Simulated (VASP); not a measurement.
# Ag (Im-3m) in VASP: a series of runs

Ag is run at these levels: r2SCAN; tasks: single point.

Everything below comes from runs of VASP 6.6.1. Logs are shortened: lines on timing, memory, paths and dates and some standing lists are left out, and cuts for length are marked.

**1. The cell of the first run**

It takes space group Im-3m (No. 229, cubic). The conventional cell has a = 3.268 Å, b = 3.268 Å, c = 3.268 Å, α = 90.00°, β = 90.00°, γ = 90.00°. Ag (site symmetry m-3m) has 14 Ag at 2.83 to 3.27 Å within 3.7 Å.

This isn't the form of Ag at room conditions, which is fcc.

**2. Single point, r2SCAN**

The input, POSCAR:

```
Ag
1.0
   -1.6342447455      1.6342447455      1.6342447455
    1.6342447455     -1.6342447455      1.6342447455
    1.6342447455      1.6342447455     -1.6342447455
Ag
1
Direct
    0.0000000000      0.0000000000      0.0000000000
```

The input, INCAR.step1:

```
SYSTEM = Ag
ALGO     = Normal         ! electronic algorithm
EDIFF    = 1E-5           ! SCF threshold, eV
ENCUT    = 550            ! plane-wave cutoff, eV
GGA      = PE             ! functional
GGA_COMPAT= .FALSE.      
ISMEAR   = 0              ! smearing method
LASPH    = .TRUE.         ! aspherical terms in the spheres
LCHARG   = .FALSE.        ! write CHGCAR
LREAL    = .FALSE.        ! projectors in reciprocal space
LWAVE    = .TRUE.         ! write WAVECAR
NBANDS   = 12             ! bands
NELM     = 120            ! most SCF steps
PREC     = Accurate       ! precision mode
SIGMA    = 0.1            ! smearing width, eV
```

The input, INCAR.step2:

```
SYSTEM = Ag
ALGO     = Normal         ! electronic algorithm
EDIFF    = 1E-6           ! SCF threshold, eV
ENCUT    = 550            ! plane-wave cutoff, eV
GGA_COMPAT= .FALSE.      
ISIF     = 2              ! what is computed and relaxed
ISMEAR   = 0              ! smearing method
ISTART   = 1            
LASPH    = .TRUE.         ! aspherical terms in the spheres
LCHARG   = .TRUE.         ! write CHGCAR
LELF     = .TRUE.         ! ELF
LMIXTAU  = .TRUE.       
LREAL    = .FALSE.        ! projectors in reciprocal space
LVHAR    = .TRUE.       
LWAVE    = .FALSE.        ! write WAVECAR
METAGGA  = R2SCAN         ! meta-GGA
NBANDS   = 12             ! bands
NELM     = 120            ! most SCF steps
PREC     = Accurate       ! precision mode
SIGMA    = 0.1            ! smearing width, eV
```

The input, KPOINTS:

```
k-points
0
G
  18 18 18
  0 0 0
```

Potentials or basis: VASP PAW PBE potentials, release 64 (Ag).

Run with:

```
cat potpaw_PBE.64/Ag/POTCAR > POTCAR
cp INCAR.step1 INCAR
mpirun -np 1 vasp_std > vasp.out
cp INCAR.step2 INCAR
mpirun -np 1 vasp_std > vasp.out
```

OUTCAR:

```text
SYSTEM = Ag
   EDIFF = 1E-6
   ENCUT = 550
   ISIF = 2
   ISMEAR = 0
   ISTART = 1
   LASPH = .TRUE.
   LREAL = .FALSE.
   METAGGA = R2SCAN
   NELM = 120
   PREC = Accurate

 ion  position               nearest neighbor table
   1  0.000  0.000  0.000-

  LATTYP: Found a body centered cubic cell.
 ALAT       =     3.2684894910

  Lattice vectors:

 A1 = (  -1.6342447455,   1.6342447455,   1.6342447455)
 A2 = (   1.6342447455,  -1.6342447455,   1.6342447455)
 A3 = (   1.6342447455,   1.6342447455,  -1.6342447455)

Analysis of symmetry for initial positions (statically):
=====================================================================
 Subroutine PRICEL returns:
 Original cell was already a primitive cell.

 Routine SETGRP: Setting up the symmetry group for a
 body centered cubic supercell.

 Subroutine GETGRP returns: Found 48 space group operations
 (whereof 48 operations were pure point group operations)
 out of a pool of 48 trial point group operations.

The static configuration has the point symmetry O_h .

Analysis of symmetry for dynamics (positions and initial velocities):
=====================================================================
 Subroutine PRICEL returns:
 Original cell was already a primitive cell.

 Routine SETGRP: Setting up the symmetry group for a
 body centered cubic supercell.

 Subroutine GETGRP returns: Found 48 space group operations
 (whereof 48 operations were pure point group operations)
 out of a pool of 48 trial point group operations.

The dynamic configuration has the point symmetry O_h .

 Subroutine INISYM returns: Found 48 space group operations
 (whereof 48 operations are pure point group operations),
 and found     1 'primitive' translations

----------------------------------------------------------------------------------------

                                     Primitive cell

  volume of cell :      17.4587

  direct lattice vectors                    reciprocal lattice vectors
    -1.634244745  1.634244745  1.634244745     0.000000000  0.305951726  0.305951726
     1.634244745 -1.634244745  1.634244745     0.305951726  0.000000000  0.305951726
     1.634244745  1.634244745 -1.634244745     0.305951726  0.305951726  0.000000000

  length of vectors
     2.830594931  2.830594931  2.830594931     0.432681080  0.432681080  0.432681080

  position of ions in fractional coordinates (direct lattice)
     0.000000000  0.000000000  0.000000000

  ion indices of the primitive-cell ions
   primitive index   ion index
                 1           1

[... 78 lines left out ...]
   ISYM   =      2    0-nonsym 1-usesym 2-fastsym
   POTIM  = 0.5000    time-step for ionic-motion
   TEBEG  =    0.0;   TEEND  =   0.0 temperature during run
   PSTRESS=    0.0 pullay stress
   NELECT =      11.0000    total number of electrons
   NUPDOWN=      -1.0000    fix difference up-down
   EMIN   =  10.00;   EMAX   =-10.00  energy-range for DOS
   EFERMI =   0.00;   METHOD = LEGACY
   ISMEAR =     0;   SIGMA  =   0.10  broadening in eV -4-tet -1-fermi 0-gaus
   EFERMI_NEDOS =   21; number of points for ismear=-14 and -15
   IALGO  =     38    algorithm
   IMIX   =      4    mixing-type and parameters
     AMIX     =   0.40;   BMIX     =  1.00
     AMIX_MAG =   1.60;   BMIX_MAG =  1.00
  volume/ion in A,a.u.               =      17.46       117.82
  Fermi-wavevector in a.u.,A,eV,Ry     =   1.403466  2.652167 26.799633  1.969717
  Thomas-Fermi vector in A             =   2.526125
   LORBIT       =      0    0 simple, 1 ext, 2 COOP (PROOUT), +10 PAW based schemes
   METAGGA = R2SCAN    functional components
   LHFCALC =     F    Hartree Fock is set to
   AEXX    =    0.0000 exact exchange contribution
   IVDW    =     0    specifies the selected vdW correction
   LEPSILON=     F    determine dielectric tensor
   LRPA    =     F    only Hartree local field effects (RPA)
 non-spin polarized calculation
 Gauss-broadening in eV      SIGMA  =   0.10
  energy-cutoff  :      550.00
  volume of cell :       17.46
 maximum number of plane-waves:       531
 NGX is ok and might be reduce to    24

 number of electron      11.0000003 magnetization

 Free energy of the ion-electron system (eV)
  ---------------------------------------------------
  ext. energy  EPLUGINS =         0.00000000
  ---------------------------------------------------
  free energy    TOTEN  =       -21.32019165 eV

  energy without entropy =      -21.31803861  energy(sigma->0) =      -21.31911513

 E-fermi :   8.1434     XC(G=0): -12.7999

 val. band max:        8.1382849036   @ k =  -0.3889   0.4444   0.1111
 cond. band min:       8.1798072456   @ k =   0.5000   0.0000   0.0000
 fundamental gap:      0.0415223420
 Fermi energy:         8.1434476187

 k-point     1 :       0.0000    0.0000    0.0000
  band No.  band energies     occupation
      1       0.3419      2.00000
      2       2.9445      2.00000
      3       2.9445      2.00000
      4       2.9445      2.00000
      5       4.2493      2.00000
      6       4.2493      2.00000
      7      26.7429      0.00000
      8      26.7429      0.00000
      9      26.7429      0.00000
     10      32.8528      0.00000
     11      32.8528      0.00000
     12      32.8528      0.00000
[... 331 lines left out ...]
 k-point    24 :       0.3889    0.1111    0.0000
  band No.  band energies     occupation
      1       1.7245      2.00000
      2       2.2682      2.00000
      3       4.0958      2.00000
      4       4.1955      2.00000
      5       4.8250      2.00000
      6       8.2851      0.04520
      7      13.2537      0.00000
      8      20.4882      0.00000
      9      22.6952      0.00000
     10      28.7979      0.00000
     11      31.7329      0.00000
     12      32.8517      0.00000

 [... further k-points ...]
[... 5 lines left out ...]
  --------------------------------------------------------------------------------------
  -------------------------------------------------------------------------------------
  Total        0.0105128      0.0105128      0.0105128     -0.0000000      0.0000000      0.0000000
  in kB        0.9647583      0.9647583      0.9647583     -0.0000000      0.0000000      0.0000000
  external PRESSURE =       0.9647583 kB  Pullay stress =       0.0000000 kB

 VOLUME and BASIS-vectors are now :
 -----------------------------------------------------------------------------
  energy-cutoff  :      550.00
  volume of cell :       17.46
      direct lattice vectors                 reciprocal lattice vectors
    -1.634244745  1.634244745  1.634244745     0.000000000  0.305951726  0.305951726
     1.634244745 -1.634244745  1.634244745     0.305951726  0.000000000  0.305951726
     1.634244745  1.634244745 -1.634244745     0.305951726  0.305951726  0.000000000

 POSITION                                       TOTAL-FORCE (eV/Angst)
 -----------------------------------------------------------------------------------
      0.00000      0.00000      0.00000        -0.000000     -0.000000      0.000000
 -----------------------------------------------------------------------------------
    total drift:                                0.000000      0.000000     -0.000000

  FREE ENERGIE OF THE ION-ELECTRON SYSTEM (eV)
  ---------------------------------------------------
  free  energy   TOTEN  =       -21.3201916497 eV

  energy  without entropy=      -21.3180386078  energy(sigma->0) =      -21.31911513
```

OUTCAR.step1:

```text
SYSTEM = Ag
   EDIFF = 1E-5
   ENCUT = 550
   GGA = PE
   ISMEAR = 0
   LASPH = .TRUE.
[... 578 lines left out ...]
 -----------------------------------------------------------------------------------
      0.00000      0.00000      0.00000         0.000000      0.000000      0.000000
 -----------------------------------------------------------------------------------
    total drift:                                0.000000      0.000000     -0.000000

  FREE ENERGIE OF THE ION-ELECTRON SYSTEM (eV)
  ---------------------------------------------------
  free  energy   TOTEN  =        -2.6772751147 eV

  energy  without entropy=       -2.6745270802  energy(sigma->0) =       -2.67590110
```

It took 68 s on 1 thread of Intel Xeon 8481C, shared host; peak memory 0.18 GiB.

Results:

| Item | Value |
| --- | --- |
| Free energy | -21.3202 eV |
| Pressure | 0.1 GPa |
| Band gap on the k mesh | zero (an odd number of electrons rules out a gap without spin polarisation) |

Levels at points of the mesh, in eV from the Fermi level:
```
           k point  band 3  band 4  band 5  band 6  band 7  band 8  band 9  band 10
(0.00, 0.00, 0.00)   -5.20   -5.20   -3.89   -3.89   18.60   18.60   18.60    24.71
(0.50, 0.00, 0.00)   -3.95   -3.78   -2.89    0.04    4.12   13.79   14.87    20.34
(0.50, 0.50, 0.50)   -3.13   -3.13   -3.13    7.15    7.15    7.15   12.96    13.70
```

Caveat: the PAW data sets were made with another functional, which shifts forces and pressure a little.

**3. Single point, r2SCAN**

This run uses another cell than the first one, of 17.10 Å³/atom.

The input, POSCAR:

```
Ag
1.0
   -1.6229757833      1.6229757833      1.6229757833
    1.6229757833     -1.6229757833      1.6229757833
    1.6229757833      1.6229757833     -1.6229757833
Ag
1
Direct
    0.0000000000      0.0000000000      0.0000000000
```

The input, INCAR.step1:

```
PREC     = Accurate       # precision mode
ENCUT    = 550            # plane-wave cutoff, eV
ISMEAR   = 0              # smearing method
SIGMA    = 0.1            # smearing width, eV
LREAL    = False          # projectors in reciprocal space
LASPH    = True           # aspherical terms in the spheres
NELM     = 120            # most SCF steps
NBANDS   = 12             # bands
GGA      = PE             # functional
ALGO     = Normal         # electronic algorithm
EDIFF    = 1E-5           # SCF threshold, eV
LWAVE    = True           # write WAVECAR
LCHARG   = False          # write CHGCAR
GGA_COMPAT= False
```

The input, INCAR.step2:

```
PREC     = Accurate       # precision mode
ENCUT    = 550            # plane-wave cutoff, eV
EDIFF    = 1E-6           # SCF threshold, eV
ISMEAR   = 0              # smearing method
SIGMA    = 0.1            # smearing width, eV
LREAL    = False          # projectors in reciprocal space
LASPH    = True           # aspherical terms in the spheres
NELM     = 120            # most SCF steps
ALGO     = Normal         # electronic algorithm
ISIF     = 2              # what is computed and relaxed
LWAVE    = False          # write WAVECAR
LCHARG   = True           # write CHGCAR
METAGGA  = R2SCAN         # meta-GGA
LMIXTAU  = True         
LELF     = True           # ELF
LVHAR    = True         
NBANDS   = 12             # bands
ISTART   = 1            
GGA_COMPAT= False
```

The input, KPOINTS:

```
regular mesh
0
Gamma
  8 8 8
```

Potentials or basis: VASP PAW PBE potentials, release 64 (Ag).

Run with:

```
cat potpaw_PBE.64/Ag/POTCAR > POTCAR
cp INCAR.step1 INCAR
mpirun -np 1 vasp_std > vasp.out
cp INCAR.step2 INCAR
mpirun -np 1 vasp_std > vasp.out
```

Run time: 18 s. Hardware: 1 thread of Intel Xeon 8481C, shared host; peak memory 0.14 GiB.

Results (log left out):

| Property | Result |
| --- | --- |
| Free energy | -21.2728 eV |
| Pressure | 2.1 GPa |
| Band gap on the k mesh | zero (an odd number of electrons rules out a gap without spin polarisation) |

Levels at points of the mesh, in eV from the Fermi level:
```csv
k point,band 3,band 4,band 5,band 6,band 7,band 8
"(0.00, 0.00, 0.00)",-5.43,-5.43,-4.08,-4.08,18.55,18.55
"(0.50, 0.00, 0.00)",-4.13,-3.96,-3.04,-0.16,4.11,13.73
"(0.50, 0.50, 0.50)",-3.29,-3.29,-3.29,7.09,7.09,7.09
```

Caveat: the PAW data sets were made with another functional, which shifts forces and pressure a little.

The gap in the log of VASP goes by the Fermi energy; the results here count the filled bands.